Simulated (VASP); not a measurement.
# AlIn2B2As (Cmmm) in VASP: further runs

AlIn2B2As is run at these levels: PBE; tasks: single point.

Program: VASP 6.6.1. These are calculated values, not measurements. Logs are shortened: lines on timing, memory, paths and dates and some standing lists are left out, and cuts for length are marked.

## (1) The cell of the first run

The structure is orthorhombic, space group Cmmm (No. 65). Conventional cell: a = 5.994 Å, b = 11.477 Å, c = 3.197 Å, α = 90.00°, β = 90.00°, γ = 90.00°. Al (site symmetry mmm) has 2 Al at 3.20 Å and 6 B at 3.33 to 4.28 Å and 4 As at 3.40 Å and 8 In at 3.61 Å within 4.3 Å. Within 3.4 Å of In (site symmetry 2/m) lie 4 B at 2.61 Å and 4 In at 3.00 to 3.20 Å and 2 As at 3.24 Å. Within 3.0 Å of B (site symmetry m2m) lie 2 As at 2.16 Å and 4 In at 2.61 Å and 1 B at 2.91 Å. Within 2.9 Å of As (site symmetry mmm) lie 4 B at 2.16 Å.

The cell was generated, and may not be a known phase.

## (2) Single point, PBE

Contents of INCAR:

```
ALGO = Normal
EDIFF = 1E-6
ENCUT = 500
GGA = PE
GGA_COMPAT = False
ISIF = 2
ISMEAR = 0
LASPH = True
LCHARG = False
LREAL = False
LWAVE = False
NBANDS = 29
NELM = 120
PREC = Accurate
SIGMA = 0.2
```

Contents of KPOINTS:

```
k-points
0
Gamma
  3 3 5
```

Contents of POSCAR:

```
AlIn2B2As
1.0
    2.9971276953     -5.7386299216      0.0000000000
    2.9971276953      5.7386299216      0.0000000000
    0.0000000000      0.0000000000      3.1972270322
Al In B As
1 2 2 1
Direct
    0.0000000000      0.0000000000      0.0000000000
    0.5000000000      0.0000000000      0.5000000000
    0.0000000000      0.5000000000      0.5000000000
    0.6268923703      0.3731076297      0.0000000000
    0.3731076297      0.6268923703      0.0000000000
    0.5000000000      0.5000000000      0.5000000000
```

Potentials or basis: VASP PAW PBE potentials, release 64 (Al, In_d, B, As).

Run with:

```
> cat potpaw_PBE.64/Al/POTCAR potpaw_PBE.64/In_d/POTCAR potpaw_PBE.64/B/POTCAR potpaw_PBE.64/As/POTCAR > POTCAR
> mpirun -np 1 vasp_std > vasp.out
```

OUTCAR:

```text
EDIFF = 1E-6
   ENCUT = 500
   GGA = PE
   ISIF = 2
   ISMEAR = 0
   LASPH = True
   LREAL = False
   NELM = 120
   PREC = Accurate

 ion  position               nearest neighbor table
   1  0.000  0.000  0.000-   2 3.61   3 3.61   2 3.61   3 3.61   3 3.61   3 3.61   2 3.61   2 3.61

   2  0.500  0.000  0.500-   4 2.61   5 2.61   4 2.61   5 2.61   3 3.00   3 3.00   6 3.24   6 3.24
                             1 3.61   1 3.61   1 3.61   1 3.61
   3  0.000  0.500  0.500-   4 2.61   5 2.61   4 2.61   5 2.61   2 3.00   2 3.00   6 3.24   6 3.24
                             1 3.61   1 3.61   1 3.61   1 3.61
   4  0.627  0.373  0.000-   6 2.16   6 2.16   2 2.61   2 2.61   3 2.61   3 2.61
   5  0.373  0.627  0.000-   6 2.16   6 2.16   2 2.61   2 2.61   3 2.61   3 2.61
   6  0.500  0.500  0.500-   4 2.16   5 2.16   4 2.16   5 2.16   2 3.24   3 3.24   2 3.24   3 3.24

  LATTYP: Found a base centered orthorhombic cell.
 ALAT       =     5.9942553906
 B/A-ratio  =     1.9147098506
 C/A-ratio  =     0.5333818504

  Lattice vectors:

 A1 = (   2.9971276953,  -5.7386299216,   0.0000000000)
 A2 = (   2.9971276953,   5.7386299216,   0.0000000000)
 A3 = (   0.0000000000,   0.0000000000,   3.1972270322)

Analysis of symmetry for initial positions (statically):
=====================================================================
 Subroutine PRICEL returns:
 Original cell was already a primitive cell.

 Routine SETGRP: Setting up the symmetry group for a
 base centered orthorhombic supercell.

 Subroutine GETGRP returns: Found  8 space group operations
 (whereof  8 operations were pure point group operations)
 out of a pool of  8 trial point group operations.

The static configuration has the point symmetry D_2h.

Analysis of symmetry for dynamics (positions and initial velocities):
=====================================================================
 Subroutine PRICEL returns:
 Original cell was already a primitive cell.

 Routine SETGRP: Setting up the symmetry group for a
 base centered orthorhombic supercell.

 Subroutine GETGRP returns: Found  8 space group operations
 (whereof  8 operations were pure point group operations)
 out of a pool of  8 trial point group operations.

The dynamic configuration has the point symmetry D_2h.

 Subroutine INISYM returns: Found  8 space group operations
 (whereof  8 operations are pure point group operations),
 and found     1 'primitive' translations

[... 88 lines left out ...]
   NELM   =    120;   NELMIN=  2; NELMDL= -5     # of ELM steps
   EDIFF  = 0.1E-05   stopping-criterion for ELM
   LREAL  =      F    real-space projection
   EDIFFG = 0.1E-04   stopping-criterion for IOM
   NSW    =      0    number of steps for IOM
   IBRION =     -1    ionic relax: 0-MD 1-quasi-New 2-CG
   NFREE  =      0    steps in history (QN), initial steepest desc. (CG)
   ISIF   =      2    stress and relaxation
   ISYM   =      2    0-nonsym 1-usesym 2-fastsym
   POTIM  = 0.5000    time-step for ionic-motion
   TEBEG  =    0.0;   TEEND  =   0.0 temperature during run
   PSTRESS=    0.0 pullay stress
   NELECT =      40.0000    total number of electrons
   NUPDOWN=      -1.0000    fix difference up-down
   EMIN   =  10.00;   EMAX   =-10.00  energy-range for DOS
   EFERMI =   0.00;   METHOD = LEGACY
   ISMEAR =     0;   SIGMA  =   0.20  broadening in eV -4-tet -1-fermi 0-gaus
   EFERMI_NEDOS =   21; number of points for ismear=-14 and -15
   IALGO  =     38    algorithm
   IMIX   =      4    mixing-type and parameters
     AMIX     =   0.40;   BMIX     =  1.00
     AMIX_MAG =   1.60;   BMIX_MAG =  1.00
  volume/ion in A,a.u.               =      18.33       123.70
  Fermi-wavevector in a.u.,A,eV,Ry     =   1.168573  2.208283 18.579611  1.365563
  Thomas-Fermi vector in A             =   2.305058
   LORBIT       =      0    0 simple, 1 ext, 2 COOP (PROOUT), +10 PAW based schemes
   GGA     = PE    functional components
   LHFCALC =     F    Hartree Fock is set to
   AEXX    =    0.0000 exact exchange contribution
   IVDW    =     0    specifies the selected vdW correction
   LEPSILON=     F    determine dielectric tensor
   LRPA    =     F    only Hartree local field effects (RPA)
 non-spin polarized calculation
 Gauss-broadening in eV      SIGMA  =   0.20
  energy-cutoff  :      500.00
  volume of cell :      109.98
 maximum number of plane-waves:      2811
   NGX = 23   NGY = 23   NGZ = 11

 number of electron      40.0000019 magnetization

 Free energy of the ion-electron system (eV)
  ---------------------------------------------------
  ext. energy  EPLUGINS =         0.00000000
  ---------------------------------------------------
  free energy    TOTEN  =       -21.85453593 eV

  energy without entropy =      -21.79450313  energy(sigma->0) =      -21.82451953

 E-fermi :   6.4234     XC(G=0): -10.2658

 val. band max:        6.1928695778   @ k =  -0.3333   0.3333   0.0000
 cond. band min:       6.4418937920   @ k =   0.3333   0.0000   0.2000
 fundamental gap:      0.2490242142
 Fermi energy:         6.4233838719

 k-point     1 :       0.0000    0.0000    0.0000
  band No.  band energies     occupation
      1      -8.4120      2.00000
      2      -8.3399      2.00000
      3      -8.1742      2.00000
      4      -8.1293      2.00000
      5      -8.0056      2.00000
      6      -7.8855      2.00000
[... 373 lines left out ...]
     28      11.3651      0.00000
     29      12.7382      0.00000

------------------------ aborting loop because EDIFF is reached ----------------------------------------

  FORCE on cell =-STRESS in cart. coord.  units (eV):
  Direction    XX          YY          ZZ          XY          YZ          ZX
  --------------------------------------------------------------------------------------
  -------------------------------------------------------------------------------------
  Total        0.0318717      0.3268315      0.1533689      0.0000000      0.0000000      0.0000000
  in kB        0.4643008      4.7612131      2.2342464      0.0000000      0.0000000      0.0000000
  external PRESSURE =       2.4865868 kB  Pullay stress =       0.0000000 kB

 VOLUME and BASIS-vectors are now :
 -----------------------------------------------------------------------------
  energy-cutoff  :      500.00
  volume of cell :      109.98
      direct lattice vectors                 reciprocal lattice vectors
     2.997127695 -5.738629922  0.000000000     0.166826392 -0.087128811  0.000000000
     2.997127695  5.738629922  0.000000000     0.166826392  0.087128811  0.000000000
     0.000000000  0.000000000  3.197227032     0.000000000  0.000000000  0.312771033

 POSITION                                       TOTAL-FORCE (eV/Angst)
 -----------------------------------------------------------------------------------
      0.00000      0.00000      0.00000        -0.000000     -0.000000      0.000000
      1.49856     -2.86931      1.59861         0.000000     -0.000000      0.000000
      1.49856      2.86931      1.59861        -0.000000     -0.000000      0.000000
      2.99713     -1.45638      0.00000        -0.000000     -0.000621      0.000000
      2.99713      1.45638      0.00000        -0.000000      0.000621      0.000000
      2.99713      0.00000      1.59861        -0.000000     -0.000000      0.000000
 -----------------------------------------------------------------------------------
    total drift:                                0.000000      0.000000     -0.000000

  FREE ENERGIE OF THE ION-ELECTRON SYSTEM (eV)
  ---------------------------------------------------
  free  energy   TOTEN  =       -21.8545359263 eV

  energy  without entropy=      -21.7945031323  energy(sigma->0) =      -21.82451953
```

OSZICAR:

```text
N       E                     dE             d eps       ncg     rms          rms(c)
DAV:   1     0.314498156832E+03    0.31450E+03   -0.17214E+04   696   0.148E+03
DAV:   2     0.103374134448E+02   -0.30416E+03   -0.29419E+03   701   0.370E+02
DAV:   3    -0.219459266061E+02   -0.32283E+02   -0.31274E+02   907   0.128E+02
DAV:   4    -0.233221651019E+02   -0.13762E+01   -0.13690E+01   888   0.250E+01
DAV:   5    -0.233758080508E+02   -0.53643E-01   -0.53624E-01  1012   0.510E+00    0.784E+00
DAV:   6    -0.218389109873E+02    0.15369E+01   -0.59470E+00   990   0.178E+01    0.407E+00
DAV:   7    -0.218666948702E+02   -0.27784E-01   -0.63411E-01   807   0.345E+00    0.159E+00
DAV:   8    -0.218566357432E+02    0.10059E-01   -0.28747E-02  1043   0.956E-01    0.670E-01
DAV:   9    -0.218545274794E+02    0.21083E-02   -0.48802E-03  1048   0.540E-01    0.106E-01
DAV:  10    -0.218545288018E+02   -0.13224E-05   -0.58711E-04   825   0.171E-01    0.467E-02
DAV:  11    -0.218545363768E+02   -0.75750E-05   -0.60254E-05  1008   0.512E-02    0.156E-02
DAV:  12    -0.218545359263E+02    0.45051E-06   -0.60511E-06   788   0.194E-02
   1 F= -.21854536E+02 E0= -.21824520E+02  d E =-.600328E-01
```

Wall time 29 s (1 thread of Intel Xeon 8481C, shared host); peak memory 0.24 GiB.

What came out:

```yaml
Free_energy: -21.8545 eV
Pressure: 0.2 GPa
Band_gap_on_the_k_mesh: zero (bands 20 and 21 overlap by 1.83 eV)
```

Stress tensor (GPa, compression positive):
```
0.05 0.00 0.00
0.00 0.48 0.00
0.00 0.00 0.22
```

Levels at points of the mesh, in eV from the Fermi level:
```tsv
k point	band 16	band 17	band 18	band 19	band 20	band 21	band 22	band 23	band 24	band 25
(0.00, 0.00, 0.00)	-4.58	-3.53	-1.71	-0.40	1.53	1.98	2.33	3.61	4.21	4.24
```

Caveat: the k points lie up to 0.39 Å⁻¹ apart, too coarse for converged energies and pressures of a metal; spin-orbit coupling is left out, which moves the levels of the heavy elements.

## (3) Single point, PBE

This run uses another cell than the first one, of 23.23 Å³/atom.

Contents of INCAR:

```
  ALGO = Normal
  EDIFF = 1E-6
  ENCUT = 500
  GGA = PE
  GGA_COMPAT = F
  ISIF = 2
  ISMEAR = 0
  LASPH = T
  LCHARG = F
  LREAL = F
  LWAVE = F
  NBANDS = 29
  NELM = 120
  PREC = Accurate
  SIGMA = 0.2
```

Contents of KPOINTS:

```
k-points
0
Gamma
  4 4 3
```

Contents of POSCAR:

```
AlIn2B2As
1.0
    2.8234339653     -4.1525716534      0.0000000000
    2.8234339653      4.1525716534      0.0000000000
    0.0000000000      0.0000000000      5.9432516518
Al In B As
1 2 2 1
Direct
    0.0000000000      0.0000000000      0.0000000000
    0.5000000000      0.5000000000      0.0000000000
    0.5000000000      0.5000000000      0.5000000000
    0.7684973212      0.2315026788      0.5000000000
    0.2315026788      0.7684973212      0.5000000000
    0.0000000000      0.0000000000      0.5000000000
```

Potentials or basis: VASP PAW PBE potentials, release 64 (Al, In_d, B, As).

Run with:

```
> cat potpaw_PBE.64/Al/POTCAR potpaw_PBE.64/In_d/POTCAR potpaw_PBE.64/B/POTCAR potpaw_PBE.64/As/POTCAR > POTCAR
> mpirun -np 1 vasp_std > vasp.out
```

It took 56 s on 1 thread of Intel Xeon 8481C, shared host; peak memory 0.29 GiB.

Results (log left out):

| Item | Value |
| --- | --- |
| Free energy | -19.7534 eV |
| Pressure | 0.3 GPa |
| Largest force | 0.050 eV/Å |
| Band gap on the k mesh | zero (bands 20 and 21 overlap by 1.21 eV) |

Forces on the atoms (eV/Å):
```
Al   0.000  0.000  0.000
In   0.000  0.000  0.000
In   0.000  0.000  0.000
B    0.000  0.050  0.000
B    0.000 -0.050  0.000
As   0.000  0.000  0.000
```

Stress tensor (GPa, compression positive):
```
0.43 0.00 0.00
0.00 0.39 0.00
0.00 0.00 0.03
```

Levels at points of the mesh, in eV from the Fermi level:
| k point | band 18 | band 19 | band 20 | band 21 | band 22 | band 23 |
| --- | --- | --- | --- | --- | --- | --- |
| (0.00, 0.00, 0.00) | -1.83 | -1.46 | -0.31 | -0.08 | -0.03 | 1.02 |
| (0.50, 0.00, 0.00) | -2.14 | -0.85 | 0.32 | 1.05 | 1.14 | 1.64 |
| (0.50, 0.50, 0.00) | -1.25 | -1.19 | -0.98 | -0.84 | -0.83 | 1.75 |

Caveat: spin-orbit coupling is left out, which moves the levels of the heavy elements.

The gap in the log of VASP goes by the Fermi energy; the results here count the filled bands.